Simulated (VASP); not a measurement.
# H2CO2 in VASP: single point with LDA

Aim: the single point of H2CO2 with LDA.

All numbers are computed with VASP 6.6.1; they aren't measurements. Logs are shortened: lines on timing, memory, paths and dates and some standing lists are left out, and cuts for length are marked.

## 1. The cell of the first run

The cell holds a disordered packing, 40 atoms: a = 7.958 Å, b = 7.958 Å, c = 7.958 Å, α = 90.00°, β = 90.00°, γ = 90.00°.

## 2. Single point, LDA

File INCAR:

```
PREC = Accurate
ENCUT = 520
EDIFF = 1E-6
ISMEAR = -1
SIGMA = 0.05
LREAL = Auto
LASPH = T
NELM = 120
ALGO = Normal
ISIF = 2
LWAVE = F
LCHARG = F
GGA = CA
NBANDS = 98
GGA_COMPAT = F
```

File KPOINTS:

```
Automatic mesh
0
Gamma
  1 1 1
```

File POSCAR:

```
H2CO2
1.0
    7.9581140000      0.0000000000      0.0000000000
    0.0000000000      7.9581140000      0.0000000000
    0.0000000000      0.0000000000      7.9581140000
O C H
16 8 16
Direct
    0.2772390544      0.3285326146      1.0406737074
    0.2800286601      0.3236319560      0.7586345207
    0.5386075143      0.7694159697      0.7361040568
    0.5088391546      0.5819469286      0.9491696148
    0.6585228611      0.2352693113      0.6068146297
    0.7721804438      0.1290506771      0.3757297269
   -0.0018471713      0.8195157797      0.7628691924
    0.2215223356      0.9576389582      0.8673411816
    0.5411835015      0.7561213624      0.4004969017
    0.6822093777      0.5234280384      0.4389105258
    0.0334250050      0.0427990853      0.2122613473
    0.1942294368      0.0665735625      0.4410090129
    0.1941163447      0.6189783157      0.6043894320
    0.2352693113      0.4815839532      0.3648603174
    0.7000402357      0.2752913567      0.9327335597
    0.5723592298      0.0309118467      0.8965943438
    0.2211579276      0.2851555029      0.8887784216
    0.5205253406      0.6237784480      0.8024011719
    0.7834142612      0.2096853601      0.5062254700
    0.0739873794      0.9276318485      0.8637850626
    0.6108231171      0.6224087768      0.3488514992
    0.1806709479      0.0575387586      0.2882089902
    0.1774792369      0.6015621289      0.4393126311
    0.6275984486      0.1360372571      0.9903351472
    0.3704772261      0.4169957857      1.0328075220
    0.1052008051      0.2075743072      0.9107685565
    0.5452799495      0.8593242067      0.8368942692
    0.5126214578      0.5323246186      0.6995376040
    0.5509219898      0.1725534467      0.5683507424
    0.8873961846      0.2781689229      0.5483837000
    0.0888904080      0.7554428097      0.6913195765
   -0.0155438839      0.9953112006      0.9437411930
    0.5612636361      0.7710118252      0.5256270518
    0.5916225880      0.6027433133      0.2168855586
   -0.0434273749      0.0917805400      0.3055497823
    0.2901943853      0.0881490263      0.2115827946
    0.2338619427      0.5036871802      0.6480555569
    0.0929994217      0.6986328670      0.3800020960
    0.6838177990      0.2637685261      0.7985183424
    0.6404406873      0.1239866632      1.1272268781
```

Potentials or basis: VASP PAW LDA potentials, release 64 (O, C, H).

Launch:

```
cat potpaw_LDA.64/O/POTCAR potpaw_LDA.64/C/POTCAR potpaw_LDA.64/H/POTCAR > POTCAR
mpirun -np 1 vasp_gam > vasp.out
```

OUTCAR:

```text
PREC = Accurate
   ENCUT = 520
   EDIFF = 1E-6
   ISMEAR = -1
   LREAL = Auto
   LASPH = T
   NELM = 120
   ISIF = 2
   GGA = CA

 ion  position               nearest neighbor table
   1  0.277  0.329  0.041-  25 1.02  17 1.33
   2  0.280  0.324  0.759-  17 1.18
   3  0.539  0.769  0.736-  27 1.08  18 1.28
   4  0.509  0.582  0.949-  18 1.22
   5  0.659  0.235  0.607-  29 1.04  19 1.29
   6  0.772  0.129  0.376-  19 1.22
   7  0.998  0.820  0.763-  31 1.05  20 1.32
   8  0.222  0.958  0.867-  20 1.20
   9  0.541  0.756  0.400-  33 1.02  21 1.27
  10  0.682  0.523  0.439-  21 1.21
  11  0.033  0.043  0.212-  35 1.04  22 1.32
  12  0.194  0.067  0.441-  22 1.22
  13  0.194  0.619  0.604-  37 1.03  23 1.33
  14  0.235  0.482  0.365-  23 1.21
  15  0.700  0.275  0.933-  39 1.08  24 1.33
  16  0.572  0.031  0.897-  24 1.20
  17  0.221  0.285  0.889-  26 1.12   2 1.18   1 1.33
  18  0.521  0.624  0.802-  28 1.10   4 1.22   3 1.28
  19  0.783  0.210  0.506-  30 1.05   6 1.22   5 1.29
  20  0.074  0.928  0.864-  32 1.10   8 1.20   7 1.32
  21  0.611  0.622  0.349-  34 1.07  10 1.21   9 1.27
  22  0.181  0.058  0.288-  36 1.09  12 1.22  11 1.32
  23  0.177  0.602  0.439-  38 1.13  14 1.21  13 1.33
  24  0.628  0.136  0.990-  40 1.10  16 1.20  15 1.33
  25  0.370  0.417  0.033-   1 1.02
  26  0.105  0.208  0.911-  17 1.12
  27  0.545  0.859  0.837-   3 1.08
  28  0.513  0.532  0.700-  18 1.10
  29  0.551  0.173  0.568-   5 1.04
  30  0.887  0.278  0.548-  19 1.05
[... 8 lines left out ...]
  39  0.684  0.264  0.799-  15 1.08
  40  0.640  0.124  0.127-  24 1.10

  LATTYP: Found a simple cubic cell.
 ALAT       =     7.9581140000

  Lattice vectors:

 A1 = (   7.9581140000,   0.0000000000,   0.0000000000)
 A2 = (   0.0000000000,   7.9581140000,   0.0000000000)
 A3 = (   0.0000000000,   0.0000000000,   7.9581140000)

Analysis of symmetry for initial positions (statically):
=====================================================================
 Subroutine PRICEL returns:
 Original cell was already a primitive cell.

 Routine SETGRP: Setting up the symmetry group for a
 simple cubic supercell.

 Subroutine GETGRP returns: Found  1 space group operations
 (whereof  1 operations were pure point group operations)
 out of a pool of 48 trial point group operations.

The static configuration has the point symmetry C_1 .

Analysis of symmetry for dynamics (positions and initial velocities):
=====================================================================
 Subroutine PRICEL returns:
 Original cell was already a primitive cell.

 Routine SETGRP: Setting up the symmetry group for a
 simple cubic supercell.

 Subroutine GETGRP returns: Found  1 space group operations
 (whereof  1 operations were pure point group operations)
 out of a pool of 48 trial point group operations.

The dynamic configuration has the point symmetry C_1 .

 Subroutine INISYM returns: Found  1 space group operations
 (whereof  1 operations are pure point group operations),
 and found     1 'primitive' translations

----------------------------------------------------------------------------------------

                                     Primitive cell

  volume of cell :     503.9999

  direct lattice vectors                    reciprocal lattice vectors
     7.958114000  0.000000000  0.000000000     0.125657913  0.000000000  0.000000000
     0.000000000  7.958114000  0.000000000     0.000000000  0.125657913  0.000000000
     0.000000000  0.000000000  7.958114000     0.000000000  0.000000000  0.125657913

  length of vectors
     7.958114000  7.958114000  7.958114000     0.125657913  0.125657913  0.125657913

  position of ions in fractional coordinates (direct lattice)
     0.277239054  0.328532615  0.040673707
     0.280028660  0.323631956  0.758634521
     0.538607514  0.769415970  0.736104057
     0.508839155  0.581946929  0.949169615
     0.658522861  0.235269311  0.606814630
     0.772180444  0.129050677  0.375729727
[... 32 lines left out ...]
     0.683817799  0.263768526  0.798518342
     0.640440687  0.123986663  0.127226878

  ion indices of the primitive-cell ions
   primitive index   ion index
                 1           1
                 2           2
                 3           3
                 4           4
                 5           5
                 6           6
[... 32 lines left out ...]
                39          39
                40          40

----------------------------------------------------------------------------------------

 KPOINTS: Automatic mesh

Automatic generation of k-mesh.
 Grid dimensions read from file:
 generate k-points for:    1    1    1

 Generating k-lattice:

  Cartesian coordinates                     Fractional coordinates (reciprocal lattice)
     0.125657913  0.000000000  0.000000000     1.000000000  0.000000000  0.000000000
     0.000000000  0.125657913  0.000000000     0.000000000  1.000000000  0.000000000
     0.000000000  0.000000000  0.125657913     0.000000000  0.000000000  1.000000000

  Length of vectors
     0.125657913  0.125657913  0.125657913

  Shift w.r.t. Gamma in fractional coordinates (k-lattice)
     0.000000000  0.000000000  0.000000000

 Subroutine IBZKPT returns following result:
 ===========================================

 Found      1 irreducible k-points:

 Following reciprocal coordinates:
            Coordinates               Weight
  0.000000  0.000000  0.000000      1.000000
   k-points           NKPTS =      1   k-points in BZ     NKDIM =      1   number of bands    NBANDS=     98
   number of dos      NEDOS =    301   number of ions     NIONS =     40
   total plane-waves  NPLWV = 216000
   dimension x,y,z NGX =    60 NGY =   60 NGZ =   60
   dimension x,y,z NGXF=   120 NGYF=  120 NGZF=  120
   ions per type =              16   8  16
   NGX,Y,Z   is equivalent  to a cutoff of  12.53, 12.53, 12.53 a.u.
   NGXF,Y,Z  is equivalent  to a cutoff of  25.07, 25.07, 25.07 a.u.
 SYSTEM =  unknown system
   PREC   = accura    normal or accurate (medium, high low for compatibility)
   ISTART =      0    job   : 0-new  1-cont  2-samecut
   ICHARG =      2    charge: 1-file 2-atom 10-const
   ISPIN  =      1    spin polarized calculation?
   LNONCOLLINEAR =      F non collinear calculations
   LSORBIT =      F    spin-orbit coupling
   LASPH  =      T    aspherical Exc in radial PAW
   ENCUT  =  520.0 eV  38.22 Ry    6.18 a.u.  14.80 14.80 14.80*2*pi/ulx,y,z
   NELM   =    120;   NELMIN=  2; NELMDL= -5     # of ELM steps
   EDIFF  = 0.1E-05   stopping-criterion for ELM
   LREAL  =      T    real-space projection
   EDIFFG = 0.1E-04   stopping-criterion for IOM
   NSW    =      0    number of steps for IOM
   IBRION =     -1    ionic relax: 0-MD 1-quasi-New 2-CG
   NFREE  =      0    steps in history (QN), initial steepest desc. (CG)
   ISIF   =      2    stress and relaxation
   ISYM   =      2    0-nonsym 1-usesym 2-fastsym
   POTIM  = 0.5000    time-step for ionic-motion
   TEBEG  =    0.0;   TEEND  =   0.0 temperature during run
   PSTRESS=    0.0 pullay stress
   NELECT =     144.0000    total number of electrons
   NUPDOWN=      -1.0000    fix difference up-down
   EMIN   =  10.00;   EMAX   =-10.00  energy-range for DOS
   EFERMI =   0.00;   METHOD = LEGACY
   ISMEAR =    -1;   SIGMA  =   0.05  broadening in eV -4-tet -1-fermi 0-gaus
   EFERMI_NEDOS =   21; number of points for ismear=-14 and -15
   IALGO  =     38    algorithm
   IMIX   =      4    mixing-type and parameters
     AMIX     =   0.40;   BMIX     =  1.00
     AMIX_MAG =   1.60;   BMIX_MAG =  1.00
  volume/ion in A,a.u.               =      12.60        85.03
  Fermi-wavevector in a.u.,A,eV,Ry     =   1.078248  2.037594 15.818401  1.162620
  Thomas-Fermi vector in A             =   2.214182
   LORBIT       =      0    0 simple, 1 ext, 2 COOP (PROOUT), +10 PAW based schemes
   GGA     = CA    functional components
   LHFCALC =     F    Hartree Fock is set to
   AEXX    =    0.0000 exact exchange contribution
   IVDW    =     0    specifies the selected vdW correction
   LEPSILON=     F    determine dielectric tensor
   LRPA    =     F    only Hartree local field effects (RPA)
 non-spin polarized calculation
  energy-cutoff  :      520.00
  volume of cell :      504.00
 maximum number of plane-waves:      6759
 NGX is ok and might be reduce to    60

 number of electron     143.9999991 magnetization

 Free energy of the ion-electron system (eV)
  ---------------------------------------------------
  ext. energy  EPLUGINS =         0.00000000
  ---------------------------------------------------
  free energy    TOTEN  =      -257.91809719 eV

  energy without entropy =     -257.91809719  energy(sigma->0) =     -257.91809719

 E-fermi :  -1.3075     XC(G=0):  -7.4326

 val. band max:       -2.5985481843   @ k =   0.0000   0.0000   0.0000
 cond. band min:       1.1652059011   @ k =   0.0000   0.0000   0.0000
 fundamental gap:      3.7637540853
 Fermi energy:        -1.3074637933

 k-point     1 :       0.0000    0.0000    0.0000
  band No.  band energies     occupation
      1     -25.6263      2.00000
      2     -24.6610      2.00000
      3     -24.5684      2.00000
      4     -24.4213      2.00000
      5     -24.2865      2.00000
      6     -24.2422      2.00000
[... 76 lines left out ...]
     83       4.0381      0.00000
     84       4.4485      0.00000
 [bands above 84 left out]

------------------------ aborting loop because EDIFF is reached ----------------------------------------

  FORCE on cell =-STRESS in cart. coord.  units (eV):
  Direction    XX          YY          ZZ          XY          YZ          ZX
  --------------------------------------------------------------------------------------
  -------------------------------------------------------------------------------------
  Total        2.4891592      3.9913214      4.5285583     -0.6103491      1.1409084     -2.8089854
  in kB        7.9128474     12.6881065     14.3959416     -1.9402534      3.6268608     -8.9295503
  external PRESSURE =      11.6656318 kB  Pullay stress =       0.0000000 kB

 VOLUME and BASIS-vectors are now :
 -----------------------------------------------------------------------------
  energy-cutoff  :      520.00
  volume of cell :      504.00
      direct lattice vectors                 reciprocal lattice vectors
     7.958114000  0.000000000  0.000000000     0.125657913  0.000000000  0.000000000
     0.000000000  7.958114000  0.000000000     0.000000000  0.125657913  0.000000000
     0.000000000  0.000000000  7.958114000     0.000000000  0.000000000  0.125657913

 POSITION                                       TOTAL-FORCE (eV/Angst)
 -----------------------------------------------------------------------------------
      2.20630      2.61450      0.32369         0.620508      0.514648     -0.486881
      2.22850      2.57550      6.03730         1.368824      1.447029     -3.521214
      4.28630      6.12310      5.85800         0.409214      1.890418      1.657712
      4.04940      4.63120      7.55360        -0.138966      0.733161      0.620993
      5.24060      1.87230      4.82910        -2.637137     -1.051354      0.480775
      6.14510      1.02700      2.99010         0.367213      0.124012      0.639947
[... 32 lines left out ...]
      5.44190      2.09910      6.35470         0.246522      0.446660      1.671094
      5.09670      0.98670      1.01249        -0.222833     -0.028201      0.389762
 -----------------------------------------------------------------------------------
    total drift:                               -0.009427      0.013837      0.011715

  FREE ENERGIE OF THE ION-ELECTRON SYSTEM (eV)
  ---------------------------------------------------
  free  energy   TOTEN  =      -257.9180971940 eV

  energy  without entropy=     -257.9180971940  energy(sigma->0) =     -257.91809719
```

It took 80 s on 1 thread of Intel Xeon (Emerald Rapids), shared host; peak memory 0.36 GiB.

What came out:

```yaml
Free_energy: -257.9181 eV
Pressure: 1.2 GPa
Largest_force: 4.818 eV/Å
Band_gap_on_the_k_mesh: 3.76 eV
```

Forces in eV/Å, atoms in the order of the input:
```
O    0.621  0.515 -0.487
O    1.369  1.447 -3.521
O    0.409  1.890  1.658
O   -0.139  0.733  0.621
O   -2.637 -1.051  0.481
O    0.367  0.124  0.640
O    0.724 -0.256 -0.275
O    1.567 -0.105  0.095
O   -0.960  2.513  0.966
O    1.088 -1.007  0.816
O    0.357  0.638  0.576
O   -0.084 -0.255  0.068
O    0.130 -0.622  0.317
O   -0.155  0.667  0.110
O   -0.803 -0.868 -1.365
O   -0.802 -1.123 -0.773
C   -1.877 -1.078  4.305
C   -0.446 -2.181 -0.825
C   -1.160 -0.562 -1.965
C   -1.188 -0.457 -0.800
C    0.196 -1.293 -0.413
C    0.353  0.832  0.929
C   -0.315 -0.787 -1.150
C    1.700  1.493  0.366
H   -0.255 -0.392 -0.338
H    0.303  0.426 -0.351
H   -0.091  0.202 -1.131
H    0.019 -0.683 -0.187
H    1.115  0.807  0.520
H    2.139  0.806  0.513
H   -0.764  0.379  0.750
H   -0.489  0.111  0.343
H   -0.257 -0.018 -0.014
H   -0.076 -0.167 -1.337
H   -0.842 -0.851 -0.886
H    0.243 -0.546 -0.879
H    0.084  0.309  0.283
H    0.532 -0.008  0.278
H    0.247  0.447  1.671
H   -0.223 -0.028  0.390
```

Caveat: the k points lie up to 0.79 Å⁻¹ apart.
